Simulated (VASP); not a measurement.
# AlP (F-43m) in VASP: notebook, part 2 of 2

VASP 6.6.1. The steps go on from the part before.

## 4. Elastic constants, LDA

File INCAR:

```
ALGO = Normal
EDIFF = 1E-8
ENCUT = 500
GGA = CA
GGA_COMPAT = False
IBRION = 6
ISIF = 3
ISMEAR = 0
LASPH = True
LCHARG = False
LREAL = False
LWAVE = False
NELM = 120
NFREE = 2
NSW = 1
POTIM = 0.015
PREC = Accurate
SIGMA = 0.01
```

File KPOINTS:

```
k-points
0
Gamma
  8 8 8
```

File POSCAR:

```
AlP
1.0
    0.0000000000      2.5757021276      2.5757021276
    2.5757021276      0.0000000000      2.5757021276
    2.5757021276      2.5757021276      0.0000000000
Al P
1 1
Direct
    0.0000000000      0.0000000000      0.0000000000
    0.7500000000      0.7500000000      0.7500000000
```

Potentials or basis: VASP PAW LDA potentials, release 64 (Al, P).

Launch:

```bash
$ cat potpaw_LDA.64/Al/POTCAR potpaw_LDA.64/P/POTCAR > POTCAR
$ mpirun -np 1 vasp_std > vasp.out
```

OUTCAR:

```text
EDIFF = 1E-8
   ENCUT = 500
   GGA = CA
   IBRION = 6
   ISIF = 3
   ISMEAR = 0
   LASPH = True
   LREAL = False
   NELM = 120
   NFREE = 2
   NSW = 1
   POTIM = 0.015
   PREC = Accurate

 ion  position               nearest neighbor table
   1  0.000  0.000  0.000-   2 2.23   2 2.23   2 2.23   2 2.23
   2  0.750  0.750  0.750-   1 2.23   1 2.23   1 2.23   1 2.23

  LATTYP: Found a face centered cubic cell.
 ALAT       =     5.1514042552

  Lattice vectors:

 A1 = (   0.0000000000,   2.5757021276,   2.5757021276)
 A2 = (   2.5757021276,   0.0000000000,   2.5757021276)
 A3 = (   2.5757021276,   2.5757021276,   0.0000000000)

[... 687 lines left out ...]
  --------------------------------------------------------------------------------
  x     0.00000    -0.00000    -0.00000     0.00000   -16.75277     0.00000
  y    -0.00000     0.00000    -0.00000     0.00000     0.00000   -16.75277
  z    -0.00000    -0.00000     0.00000   -16.75277     0.00000     0.00000

 INTERNAL STRAIN TENSOR FOR ION    2 for displacements in x,y,z  (eV/Angst):
          X           Y           Z          XY          YZ          ZX
  --------------------------------------------------------------------------------
  x     0.00000    -0.00000    -0.00000     0.00000    16.75665     0.00000
  y    -0.00000     0.00000    -0.00000     0.00000     0.00000    16.75665
  z    -0.00000    -0.00000     0.00000    16.75665     0.00000     0.00000

 Eigenvectors and eigenvalues of the dynamical matrix
 ----------------------------------------------------

   1 f  =   15.976900 THz   100.385825 2PiTHz  532.932031 cm-1    66.075121 meV
             X         Y         Z           dx          dy          dz
      0.000000  0.000000  0.000000    -0.000000   -0.731059    0.000000
      3.863553  3.863553  3.863553    -0.000000    0.682314    0.000000
[... 21 lines left out ...]
   6 f/i=    0.000024 THz     0.000150 2PiTHz    0.000799 cm-1     0.000099 meV
             X         Y         Z           dx          dy          dz
      0.000000  0.000000  0.000000     0.680609   -0.047662    0.007217
      3.863553  3.863553  3.863553     0.729232   -0.051067    0.007733

--------------------------------------------------------------------------------------------------------

 ELASTIC MODULI CONTR FROM IONIC RELAXATION (kBar)
 Direction    XX          YY          ZZ          XY          YZ          ZX
 --------------------------------------------------------------------------------
 XX          -0.0000     -0.0000     -0.0000      0.0000      0.0000      0.0000
 YY          -0.0000     -0.0000     -0.0000      0.0000      0.0000      0.0000
 ZZ          -0.0000     -0.0000     -0.0000      0.0000      0.0000      0.0000
 XY           0.0000      0.0000      0.0000   -873.8146      0.0000      0.0000
 YZ           0.0000      0.0000      0.0000      0.0000   -873.8146      0.0000
 ZX           0.0000      0.0000      0.0000      0.0000      0.0000   -873.8146
 --------------------------------------------------------------------------------

 TOTAL ELASTIC MODULI (kBar)
 Direction    XX          YY          ZZ          XY          YZ          ZX
 --------------------------------------------------------------------------------
 XX        1763.9269   1291.5839   1291.5839     -0.0000     -0.0000     -0.0000
 YY        1291.5839   1763.9269   1291.5839     -0.0000     -0.0000      0.0000
 ZZ        1291.5839   1291.5839   1763.9269     -0.0000      0.0000      0.0000
 XY          -0.0000     -0.0000     -0.0000    567.0582      0.0000      0.0000
 YZ          -0.0000     -0.0000      0.0000      0.0000    567.0582      0.0000
 ZX          -0.0000      0.0000      0.0000      0.0000      0.0000    567.0582
 --------------------------------------------------------------------------------
```

Wall time 4.2 min (1 thread of Intel Xeon 6975P-C, shared host); peak memory 0.21 GiB.

What came out:

```yaml
Elastic_constants_C11_C12_C44: 196, 149, 57 GPa
Voigt_bulk_modulus: 165 GPa
Highest_phonon_frequency_at_Γ_LO-TO_splitting_left_out: 533 cm⁻¹
```

Phonon frequencies in cm⁻¹ (negative: imaginary):
| q point | frequencies |
| --- | --- |
| (0.000, 0.000, 0.000) | 0 0 0 533 533 533 |

Elastic tensor in Voigt notation (GPa, in the Cartesian axes of the cell as first typed):
```
196 149 149   0   0   0
149 196 149   0   0   0
149 149 196   0   0   0
  0   0   0  57   0   0
  0   0   0   0  57   0
  0   0   0   0   0  57
```

Clamped-ion elastic tensor (GPa):
```
196 149 149   0   0   0
149 196 149   0   0   0
149 149 196   0   0   0
  0   0   0 144   0   0
  0   0   0   0 144   0
  0   0   0   0   0 144
```

Note on the elastic constants: the cell is under a pressure of 20.1 GPa, the mean of the first three numbers on OUTCAR's first "in kB" line. With IBRION = 6, VASP's tables follow a convention in which the nine constants of the upper-left block (C11, C12, …, C33) lack the cell's pressure, while stability, moduli and sound speeds follow from the slopes of stress against strain, which include it. So 20.1 GPa was added to those nine, and the others, such as C44, are unchanged. That makes C11 196 GPa in place of 176, and the Voigt bulk modulus 165 GPa in place of 145. The table in the OUTCAR excerpt is as VASP printed it.

Caveat: the cell is under stress, which shifts elastic constants.

## 5. Elastic constants, LDA

This run uses another cell than the first one, of 20.06 Å³/atom, 1.174 times its volume.

File INCAR:

```
  PREC = Accurate
  ENCUT = 500
  EDIFF = 1E-8
  ISMEAR = 0
  SIGMA = 0.01
  LREAL = False
  LASPH = True
  NELM = 120
  ALGO = Normal
  ISIF = 3
  LWAVE = False
  LCHARG = False
  NBANDS = 11
  IBRION = 6
  NFREE = 2
  POTIM = 0.015
  NSW = 1
  GGA_COMPAT = False
```

File KPOINTS:

```
regular mesh
0
Gamma
  8 8 8
```

File POSCAR:

```
AlP
1.0
    0.0000000000      2.7169259714      2.7169259714
    2.7169259714      0.0000000000      2.7169259714
    2.7169259714      2.7169259714      0.0000000000
Al P
1 1
Direct
    0.0000000000      0.0000000000      0.0000000000
    0.7500000000      0.7500000000      0.7500000000
```

Potentials or basis: VASP PAW LDA potentials, release 64 (Al, P).

Launch:

```bash
$ cat potpaw_LDA.64/Al/POTCAR potpaw_LDA.64/P/POTCAR > POTCAR
$ mpirun -np 1 vasp_std > vasp.out
```

OUTCAR:

```text
PREC = Accurate
   ENCUT = 500
   EDIFF = 1E-8
   ISMEAR = 0
   LREAL = False
   LASPH = True
   NELM = 120
   ISIF = 3
   IBRION = 6
   NFREE = 2
   POTIM = 0.015
   NSW = 1

 ion  position               nearest neighbor table
   1  0.000  0.000  0.000-   2 2.35   2 2.35   2 2.35   2 2.35
   2  0.750  0.750  0.750-   1 2.35   1 2.35   1 2.35   1 2.35

  LATTYP: Found a face centered cubic cell.
[... 783 lines left out ...]
             X         Y         Z           dx          dy          dz
      0.000000  0.000000  0.000000     0.731051    0.000000    0.000000
      4.075389  4.075389  4.075389    -0.682323    0.000000    0.000000
[... 21 lines left out ...]
   6 f/i=    0.000178 THz     0.001117 2PiTHz    0.005931 cm-1     0.000735 meV
             X         Y         Z           dx          dy          dz
      0.000000  0.000000  0.000000    -0.516835    0.076977   -0.438772
      4.075389  4.075389  4.075389    -0.553745    0.082474   -0.470107

--------------------------------------------------------------------------------------------------------

 ELASTIC MODULI CONTR FROM IONIC RELAXATION (kBar)
 Direction    XX          YY          ZZ          XY          YZ          ZX
 --------------------------------------------------------------------------------
 XX          -0.0000      0.0000      0.0000     -0.0000      0.0000     -0.0000
 YY           0.0000     -0.0000     -0.0000     -0.0000     -0.0000     -0.0000
 ZZ           0.0000     -0.0000     -0.0000      0.0000     -0.0000     -0.0000
 XY          -0.0000     -0.0000      0.0000   -292.5107      0.0000      0.0000
 YZ           0.0000     -0.0000     -0.0000      0.0000   -292.5107      0.0000
 ZX          -0.0000     -0.0000     -0.0000      0.0000      0.0000   -292.5107
 --------------------------------------------------------------------------------

 TOTAL ELASTIC MODULI (kBar)
 Direction    XX          YY          ZZ          XY          YZ          ZX
 --------------------------------------------------------------------------------
 XX        1327.7790    691.5880    691.5880     -0.0000      0.0000     -0.0000
 YY         691.5880   1327.7790    691.5880     -0.0000     -0.0000     -0.0000
 ZZ         691.5880    691.5880   1327.7790      0.0000     -0.0000     -0.0000
 XY          -0.0000     -0.0000      0.0000    617.9009      0.0000      0.0000
 YZ           0.0000     -0.0000     -0.0000      0.0000    617.9009      0.0000
 ZX          -0.0000     -0.0000     -0.0000      0.0000      0.0000    617.9009
 --------------------------------------------------------------------------------
```

stdout:

```text
POSCAR found type information on POSCAR AlP
 POSCAR found :  2 types and       2 ions
 scaLAPACK will be used
 LDA part: xc-table for (Slater(with rela. corr.)+CA(PZ))
 , standard interpolation
 POSCAR, INCAR and KPOINTS ok, starting setup
 FFT: planning ... GRIDC
 FFT: planning ... GRID_SOFT
 FFT: planning ... GRID
 WAVECAR not read
 entering main loop
 Found     2 degrees of freedom:
 Adding 6 more for cell shape distortion
 Finite differences POTIM= 0.01500 DOF=   8
 bond charge predicted
 Finite differences progress:
 bond charge predicted
 Finite differences progress:
 bond charge predicted
 Finite differences progress:
 bond charge predicted
 Finite differences progress:
 bond charge predicted
 Finite differences progress:
 bond charge predicted
 Finite differences progress:
 bond charge predicted
 Finite differences progress:
 bond charge predicted
 Finite differences progress:
 bond charge predicted
 Finite differences progress:
 bond charge predicted
 Finite differences progress:
 bond charge predicted
 Finite differences progress:
 bond charge predicted
 Finite differences progress:
 bond charge predicted
 Finite differences progress:
 bond charge predicted
 Finite differences progress:
 bond charge predicted
 Finite differences progress:
 bond charge predicted
 Finite differences progress:
```

Run time: 5.3 min. Hardware: 1 thread of Intel Xeon 6975P-C, shared host; peak memory 0.22 GiB.

What came out:

```yaml
Elastic_constants_C11_C12_C44: 133, 69, 62 GPa
Voigt_bulk_modulus: 90 GPa
Highest_phonon_frequency_at_Γ_LO-TO_splitting_left_out: 441 cm⁻¹
```

Phonon frequencies in cm⁻¹ (negative: imaginary):
```
              q point        frequencies
(0.000, 0.000, 0.000)  0 0 0 441 441 441
```

Elastic tensor in Voigt notation (GPa, in the Cartesian axes of the cell as first typed):
```
133  69  69   0   0   0
 69 133  69   0   0   0
 69  69 133   0   0   0
  0   0   0  62   0   0
  0   0   0   0  62   0
  0   0   0   0   0  62
```

Clamped-ion elastic tensor (GPa):
```
133  69  69   0   0   0
 69 133  69   0   0   0
 69  69 133   0   0   0
  0   0   0  91   0   0
  0   0   0   0  91   0
  0   0   0   0   0  91
```
